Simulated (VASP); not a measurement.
Input of a VASP 6.6.1 run:

INCAR

```
PREC = Accurate ; ENCUT = 520
EDIFF = 1E-7 ; ISMEAR = 0
SIGMA = 0.1 ; LREAL = F
LASPH = T ; NELM = 100
ALGO = Normal ; ISIF = 2
LWAVE = F ; LCHARG = F
LDIPOL = T ; IDIPOL = 3
DIPOL = 0.5 0.5 0.359 ; GGA = PE
IBRION = 2 ; NSW = 36
EDIFFG = -0.025 ; KPAR = 4
```

Contents of KPOINTS:

```
regular mesh
0
Gamma
  8 8 1
```

The input POSCAR:

```
Ta4S
1.0
    3.3189671341      0.0000000000      0.0000000000
    0.0000000000      3.3189671341      0.0000000000
    0.0000000000      0.0000000000     20.2996559613
Ta S
4 1
Selective dynamics
Direct
    0.5000000000      0.5000000000      0.1970476745  F F F
    0.0000000000      0.0000000000      0.2787970189  F F F
    0.5000000000      0.5000000000      0.3599139055  F F F
    0.0000000000      0.0000000000      0.4334879359  F F F
    0.1250000000      0.3750000000      0.5280708196  F F T
```

Potentials or basis: VASP PAW PBE potentials, release 64 (Ta_pv, S).

Command:

```console
$ cat potpaw_PBE.64/Ta_pv/POTCAR potpaw_PBE.64/S/POTCAR > POTCAR
$ mpirun -np 4 vasp_std > vasp.out
```

Q: Predict the band gap on the k mesh.

A: Zero (bands 25 and 26 overlap by 0.66 eV).

Q: Predict the energy gained by relaxing.

A: 8.0 meV/atom.

Final structure:
```
CELL_PARAMETERS angstrom
3.31897 0.00000 0.00000
0.00000 3.31897 0.00000
0.00000 0.00000 20.29966
ATOMIC_POSITIONS crystal
Ta 0.50000 0.50000 0.19705
Ta 0.00000 0.00000 0.27880
Ta 0.50000 0.50000 0.35991
Ta 0.00000 0.00000 0.43349
S 0.12500 0.37500 0.52403
```

Caveat: spin-orbit coupling is left out, which moves the levels of the heavy elements.

Time and hardware: the PBE relaxation behind this (5 atoms in its input) needed 3.6 min on 4 MPI ranks of AMD EPYC 9R45 (Zen 5). The host was shared, so the time is rough.
